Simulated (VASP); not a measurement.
# Ca4Si3N (P4mm) in VASP: relaxation of cell and atoms with PBE

Aim: the relaxation of cell and atoms of Ca4Si3N with PBE.

Program: VASP 6.6.1. These are calculated values, not measurements. Logs are shortened: lines on timing, memory, paths and dates and some standing lists are left out, and cuts for length are marked.

## (1) The cell of the first run

Symmetry: P4mm, No. 99, tetragonal system. The conventional cell has a = 4.985 Å, b = 4.985 Å, c = 7.421 Å, α = 90.00°, β = 90.00°, γ = 90.00°. Ca (site symmetry 2mm) has 6 Si at 2.99 to 3.12 Å and 6 Ca at 3.52 to 3.86 Å within 3.9 Å. Within 3.3 Å of Ca (site symmetry 2mm) lie 2 N at 2.51 Å and 6 Si at 3.14 to 3.26 Å. Si (site symmetry 4mm) has 1 N at 1.69 Å within 2.2 Å. Within 4.2 Å of Si (site symmetry 4mm) lie 8 Ca at 2.99 to 3.14 Å and 2 Si at 3.40 to 4.02 Å and 4 N at 4.16 Å. Si (site symmetry 4mm) has 8 Ca at 3.05 to 3.26 Å and 6 Si at 3.40 to 4.02 Å and 4 N at 3.96 Å within 4.1 Å. N (site symmetry 4mm) has 1 Si at 1.69 Å within 2.2 Å.

## (2) Relaxation of cell and atoms, PBE

The input, INCAR:

```
SYSTEM = Ca4Si3N
ALGO = Normal
EDIFF = 1E-6
EDIFFG = -0.001
ENCUT = 600
GGA = PE
IBRION = 2
ISIF = 3
ISMEAR = 0
LASPH = .True.
LCHARG = .False.
LREAL = .False.
LWAVE = .False.
NELM = 100
NSW = 80
PREC = Accurate
SIGMA = 0.1
```

The input, KPOINTS:

```
k-points
0
Gamma
  6 6 4
  0 0 0
```

The input, POSCAR:

```
Ca4Si3N
1.0
    4.9846883613      0.0000000000      0.0000000000
    0.0000000000      4.9846883613      0.0000000000
    0.0000000000      0.0000000000      7.4209067546
Ca Si N
4 3 1
Direct
    0.5000000000      0.0000000000      0.9732262486
    0.5000000000      0.0000000000      0.4535009829
    0.0000000000      0.5000000000      0.9732262486
    0.0000000000      0.5000000000      0.4535009829
    0.5000000000      0.5000000000      0.7201413151
    0.0000000000      0.0000000000      0.1960934300
    0.0000000000      0.0000000000      0.7372765516
    0.5000000000      0.5000000000      0.4930342904
```

Potentials or basis: VASP PAW PBE potentials, release 64 (Ca_sv, Si, N).

Command:

```
cat potpaw_PBE.64/Ca_sv/POTCAR potpaw_PBE.64/Si/POTCAR potpaw_PBE.64/N/POTCAR > POTCAR
mpirun -np 1 vasp_std > vasp.out
```

OUTCAR:

```text
SYSTEM = Ca4Si3N
   EDIFF = 1E-6
   EDIFFG = -0.001
   ENCUT = 600
   GGA = PE
   IBRION = 2
   ISIF = 3
   ISMEAR = 0
   LASPH = .True.
   LREAL = .False.
   NELM = 100
   NSW = 80
   PREC = Accurate

 ion  position               nearest neighbor table
   1  0.500  0.000  0.973-   6 2.99   6 2.99   7 3.05   7 3.05   5 3.12   5 3.12
   2  0.500  0.000  0.454-   6 3.14   6 3.14
   3  0.000  0.500  0.973-   6 2.99   6 2.99   7 3.05   7 3.05   5 3.12   5 3.12
   4  0.000  0.500  0.454-   6 3.14   6 3.14
   5  0.500  0.500  0.720-   8 1.69   3 3.12   1 3.12   1 3.12   3 3.12
   6  0.000  0.000  0.196-   1 2.99   3 2.99   3 2.99   1 2.99   2 3.14   4 3.14   4 3.14   2 3.14

   7  0.000  0.000  0.737-   1 3.05   3 3.05   3 3.05   1 3.05
   8  0.500  0.500  0.493-   5 1.69

  LATTYP: Found a simple tetragonal cell.
 ALAT       =     4.9846883613
 C/A-ratio  =     1.4887403618

  Lattice vectors:

 A1 = (   4.9846883613,   0.0000000000,   0.0000000000)
 A2 = (   0.0000000000,   4.9846883613,   0.0000000000)
 A3 = (   0.0000000000,   0.0000000000,   7.4209067546)

Analysis of symmetry for initial positions (statically):
=====================================================================
 Subroutine PRICEL returns:
 Original cell was already a primitive cell.

 Routine SETGRP: Setting up the symmetry group for a
 simple tetragonal supercell.

 Subroutine GETGRP returns: Found  8 space group operations
 (whereof  8 operations were pure point group operations)
 out of a pool of 16 trial point group operations.

The static configuration has the point symmetry C_4v.

Analysis of symmetry for dynamics (positions and initial velocities):
=====================================================================
 Subroutine PRICEL returns:
 Original cell was already a primitive cell.

 Routine SETGRP: Setting up the symmetry group for a
 simple tetragonal supercell.

 Subroutine GETGRP returns: Found  8 space group operations
 (whereof  8 operations were pure point group operations)
 out of a pool of 16 trial point group operations.

The dynamic configuration has the point symmetry C_4v.

 Subroutine INISYM returns: Found  8 space group operations
 (whereof  8 operations are pure point group operations),
 and found     1 'primitive' translations

----------------------------------------------------------------------------------------

                                     Primitive cell

  volume of cell :     184.3881

  direct lattice vectors                    reciprocal lattice vectors
     4.984688361  0.000000000  0.000000000     0.200614347  0.000000000  0.000000000
     0.000000000  4.984688361  0.000000000     0.000000000  0.200614347  0.000000000
     0.000000000  0.000000000  7.420906755     0.000000000  0.000000000  0.134754422

  length of vectors
     4.984688361  4.984688361  7.420906755     0.200614347  0.200614347  0.134754422

  position of ions in fractional coordinates (direct lattice)
     0.500000000  0.000000000  0.973226249
     0.500000000  0.000000000  0.453500983
     0.000000000  0.500000000  0.973226249
     0.000000000  0.500000000  0.453500983
     0.500000000  0.500000000  0.720141315
     0.000000000  0.000000000  0.196093430
     0.000000000  0.000000000  0.737276552
     0.500000000  0.500000000  0.493034290

  ion indices of the primitive-cell ions
   primitive index   ion index
                 1           1
                 2           2
                 3           3
                 4           4
                 5           5
                 6           6
                 7           7
                 8           8

----------------------------------------------------------------------------------------

 KPOINTS: k-points

Automatic generation of k-mesh.
 Grid dimensions read from file:
 generate k-points for:    6    6    4

 Generating k-lattice:

  Cartesian coordinates                     Fractional coordinates (reciprocal lattice)
     0.033435724  0.000000000  0.000000000     0.166666667  0.000000000  0.000000000
     0.000000000  0.033435724  0.000000000     0.000000000  0.166666667  0.000000000
     0.000000000  0.000000000  0.033688605     0.000000000  0.000000000  0.250000000

  Length of vectors
     0.033435724  0.033435724  0.033688605

  Shift w.r.t. Gamma in fractional coordinates (k-lattice)
     0.000000000  0.000000000  0.000000000

 Subroutine IBZKPT returns following result:
 ===========================================

 Found     30 irreducible k-points:

 Following reciprocal coordinates:
            Coordinates               Weight
  0.000000  0.000000  0.000000      1.000000
  0.166667  0.000000  0.000000      4.000000
  0.333333  0.000000  0.000000      4.000000
  0.500000  0.000000  0.000000      2.000000
  0.166667  0.166667  0.000000      4.000000
  0.333333  0.166667  0.000000      8.000000
[... 16 lines left out ...]
  0.333333  0.000000  0.500000      4.000000
  0.500000  0.000000  0.500000      2.000000
 [... further k-points ...]
   k-points           NKPTS =     30   k-points in BZ     NKDIM =     30   number of bands    NBANDS=     34
   number of dos      NEDOS =    301   number of ions     NIONS =      8
   total plane-waves  NPLWV =  96000
   dimension x,y,z NGX =    40 NGY =   40 NGZ =   60
   dimension x,y,z NGXF=    80 NGYF=   80 NGZF=  120
   ions per type =               4   3   1
   NGX,Y,Z   is equivalent  to a cutoff of  13.34, 13.34, 13.44 a.u.
   NGXF,Y,Z  is equivalent  to a cutoff of  26.68, 26.68, 26.88 a.u.
 SYSTEM =  Ca4Si3N
   PREC   = accura    normal or accurate (medium, high low for compatibility)
   ISTART =      0    job   : 0-new  1-cont  2-samecut
   ICHARG =      2    charge: 1-file 2-atom 10-const
   ISPIN  =      1    spin polarized calculation?
   LNONCOLLINEAR =      F non collinear calculations
   LSORBIT =      F    spin-orbit coupling
   LASPH  =      T    aspherical Exc in radial PAW
   ENCUT  =  600.0 eV  44.10 Ry    6.64 a.u.   9.96  9.96 14.82*2*pi/ulx,y,z
   NELM   =    100;   NELMIN=  2; NELMDL= -5     # of ELM steps
   EDIFF  = 0.1E-05   stopping-criterion for ELM
   LREAL  =      F    real-space projection
   EDIFFG = -.1E-02   stopping-criterion for IOM
   NSW    =     80    number of steps for IOM
   IBRION =      2    ionic relax: 0-MD 1-quasi-New 2-CG
   NFREE  =      1    steps in history (QN), initial steepest desc. (CG)
   ISIF   =      3    stress and relaxation
   ISYM   =      2    0-nonsym 1-usesym 2-fastsym
   POTIM  = 0.5000    time-step for ionic-motion
   TEBEG  =    0.0;   TEEND  =   0.0 temperature during run
   PSTRESS=    0.0 pullay stress
   NELECT =      57.0000    total number of electrons
   NUPDOWN=      -1.0000    fix difference up-down
   EMIN   =  10.00;   EMAX   =-10.00  energy-range for DOS
   EFERMI =   0.00;   METHOD = LEGACY
   ISMEAR =     0;   SIGMA  =   0.10  broadening in eV -4-tet -1-fermi 0-gaus
   EFERMI_NEDOS =   21; number of points for ismear=-14 and -15
   IALGO  =     38    algorithm
   IMIX   =      4    mixing-type and parameters
     AMIX     =   0.40;   BMIX     =  1.00
     AMIX_MAG =   1.60;   BMIX_MAG =  1.00
  volume/ion in A,a.u.               =      23.05       155.54
  Fermi-wavevector in a.u.,A,eV,Ry     =   1.106935  2.091804 16.671288  1.225305
  Thomas-Fermi vector in A             =   2.243443
   LORBIT       =      0    0 simple, 1 ext, 2 COOP (PROOUT), +10 PAW based schemes
   GGA     = PE    functional components
   LHFCALC =     F    Hartree Fock is set to
   AEXX    =    0.0000 exact exchange contribution
   IVDW    =     0    specifies the selected vdW correction
   LEPSILON=     F    determine dielectric tensor
   LRPA    =     F    only Hartree local field effects (RPA)
 conjugate gradient relaxation of ions
 non-spin polarized calculation
 Gauss-broadening in eV      SIGMA  =   0.10
  energy-cutoff  :      600.00
  volume of cell :      184.39
 maximum number of plane-waves:      6204
 NGX is ok and might be reduce to    40

--------------------------------------- Ionic step        1  -------------------------------------------

 number of electron      56.9999996 magnetization

 Free energy of the ion-electron system (eV)
  ---------------------------------------------------
  ext. energy  EPLUGINS =         0.00000000
  ---------------------------------------------------
  free energy    TOTEN  =       -35.85334263 eV

  energy without entropy =      -35.83835858  energy(sigma->0) =      -35.84585061

------------------------ aborting loop because EDIFF is reached ----------------------------------------

  FORCE on cell =-STRESS in cart. coord.  units (eV):
  Direction    XX          YY          ZZ          XY          YZ          ZX
  --------------------------------------------------------------------------------------
  -------------------------------------------------------------------------------------
  Total        0.1749009      0.1749009      0.1353772      0.0000000      0.0000000      0.0000000
  in kB        1.5197413      1.5197413      1.1763135      0.0000000      0.0000000      0.0000000
  external PRESSURE =       1.4052653 kB  Pullay stress =       0.0000000 kB
[... 107 lines left out ...]
  FREE ENERGIE OF THE ION-ELECTRON SYSTEM (eV)
  ---------------------------------------------------
  free  energy   TOTEN  =       -35.8535143480 eV

  energy  without entropy=      -35.8386146972  energy(sigma->0) =      -35.84606452

[... ionic steps 4 to 33 ...]

--------------------------------------- Ionic step       34  -------------------------------------------

 number of electron      56.9999996 magnetization

------------------------ aborting loop because EDIFF is reached ----------------------------------------
[... 79 lines left out ...]
--------------------------------------- Ionic step       36  -------------------------------------------

 number of electron      56.9999996 magnetization

 Free energy of the ion-electron system (eV)
  ---------------------------------------------------
  ext. energy  EPLUGINS =         0.00000000
  ---------------------------------------------------
  free energy    TOTEN  =       -35.85360311 eV

  energy without entropy =      -35.83899773  energy(sigma->0) =      -35.84630042

 E-fermi :   4.1126     XC(G=0):  -9.1927

 val. band max:        4.0983282018   @ k =   0.5000   0.0000   0.0000
 cond. band min:       4.1659095845   @ k =   0.1667   0.1667   0.2500
 fundamental gap:      0.0675813827
 Fermi energy:         4.1125648747

 k-point     1 :       0.0000    0.0000    0.0000
  band No.  band energies     occupation
      1     -36.8511      2.00000
      2     -36.8141      2.00000
      3     -36.5646      2.00000
      4     -36.5273      2.00000
      5     -18.0374      2.00000
      6     -18.0374      2.00000
[... 877 lines left out ...]
     33       6.3799      0.00000
     34       6.4318      0.00000

 [... further k-points ...]

------------------------ aborting loop because EDIFF is reached ----------------------------------------

  FORCE on cell =-STRESS in cart. coord.  units (eV):
  Direction    XX          YY          ZZ          XY          YZ          ZX
  --------------------------------------------------------------------------------------
  -------------------------------------------------------------------------------------
  Total        0.0032361      0.0032361      0.0063094      0.0000000      0.0000000      0.0000000
  in kB        0.0280483      0.0280483      0.0546863      0.0000000      0.0000000      0.0000000
  external PRESSURE =       0.0369277 kB  Pullay stress =       0.0000000 kB
[... 23 lines left out ...]
  FREE ENERGIE OF THE ION-ELECTRON SYSTEM (eV)
  ---------------------------------------------------
  free  energy   TOTEN  =       -35.8536031056 eV

  energy  without entropy=      -35.8389977256  energy(sigma->0) =      -35.84630042

 reached required accuracy - stopping structural energy minimisation
```

It took 34 min on 1 thread of Intel Xeon 8259CL, shared host; peak memory 0.45 GiB.

What came out:

```yaml
Free_energy: -35.8536 eV
Relaxed_volume: 23.11 Å³/atom
Relaxed_cell: a = 4.992 Å, b = 4.992 Å, c = 7.418 Å, α = 90.00°, β = 90.00°, γ = 90.00°
Space_group_after_relaxing_to_0.1_Å: P4mm (No. 99)
Energy_gained_by_relaxing: 0.0 meV/atom
Ionic_steps: 36
Pressure_after_relaxing: 0.0 GPa
Band_gap_on_the_k_mesh: zero (an odd number of electrons rules out a gap without spin polarisation)
```

The path:
```tsv
step	energy change (eV)	largest force (eV/Å)	pressure (GPa)	volume (Å³)
1	0.0000	0.0360	0.14	184.39
2	-0.0001	0.0817	-0.05	184.93
3	-0.0002	0.0366	0.02	184.71
4	-0.0002	0.0220	-0.02	184.98
5	-0.0002	0.0078	-0.01	184.91
6	-0.0002	0.0054	-0.02	184.89
7	-0.0002	0.0171	0.01	184.80
8	-0.0002	0.0034	0.00	184.87
9	-0.0002	0.0034	0.00	184.88
10	-0.0002	0.0034	0.00	184.89
11	-0.0002	0.0039	0.00	184.89
12	-0.0002	0.0032	0.00	184.88
13	-0.0003	0.0024	0.00	184.87
14	-0.0003	0.0039	0.00	184.86
15	-0.0003	0.0028	0.00	184.86
16	-0.0003	0.0029	0.00	184.87
17	-0.0003	0.0026	0.00	184.87
18	-0.0003	0.0024	0.00	184.87
19	-0.0003	0.0022	0.00	184.87
20	-0.0003	0.0033	0.00	184.87
21	-0.0003	0.0017	0.00	184.87
22	-0.0003	0.0048	0.00	184.87
23	-0.0003	0.0056	0.00	184.87
24	-0.0003	0.0082	0.00	184.88
25	-0.0003	0.0072	0.00	184.88
26	-0.0003	0.0070	0.00	184.87
27	-0.0003	0.0066	0.00	184.87
28	-0.0003	0.0063	0.00	184.87
29	-0.0003	0.0063	0.00	184.87
30	-0.0003	0.0062	0.00	184.87
31	-0.0003	0.0015	0.00	184.88
32	-0.0003	0.0019	0.00	184.88
33	-0.0003	0.0015	0.00	184.88
34	-0.0003	0.0012	0.00	184.87
35	-0.0003	0.0009	-0.01	184.87
36	-0.0003	0.0003	0.00	184.85
```

Final structure:
```xyz
8
Lattice="4.9919 0.0000 0.0000 0.0000 4.9919 0.0000 0.0000 0.0000 7.4179" Properties=species:S:1:pos:R:3 pbc="T T T"
Ca    2.4960    0.0000    7.2189
Ca    2.4960    0.0000    3.3643
Ca    4.9919    2.4960    7.2189
Ca    0.0000    2.4960    3.3643
Si    2.4960    2.4960    5.3429
Si    4.9919    0.0000    1.4535
Si    0.0000    0.0000    5.4705
N     2.4960    2.4960    3.6561
```

Levels at points of the mesh, in eV from the Fermi level:
| k point | band 25 | band 26 | band 27 | band 28 | band 29 | band 30 | band 31 | band 32 |
| --- | --- | --- | --- | --- | --- | --- | --- | --- |
| (0.00, 0.00, 0.00) | -1.28 | -1.28 | -0.56 | -0.56 | 0.78 | 0.89 | 1.12 | 1.31 |
| (0.50, 0.00, 0.00) | -1.66 | -1.13 | -0.74 | -0.73 | -0.24 | -0.01 | 1.27 | 1.71 |
| (0.50, 0.50, 0.00) | -2.24 | -1.94 | -1.19 | -1.19 | 0.75 | 0.82 | 1.26 | 1.26 |
| (0.00, 0.00, 0.50) | -1.10 | -1.10 | -0.96 | -0.76 | -0.76 | 0.49 | 1.29 | 1.60 |
| (0.50, 0.00, 0.50) | -1.35 | -1.13 | -0.95 | -0.89 | -0.73 | -0.02 | 0.14 | 1.73 |
| (0.50, 0.50, 0.50) | -2.51 | -1.19 | -1.19 | -1.14 | -0.46 | 0.54 | 1.71 | 1.71 |

Caveat: an odd number of electrons without spin polarisation forces a metal; a magnetic or distorted state may lie lower.

The gap in the log of VASP goes by the Fermi energy; the results here count the filled bands.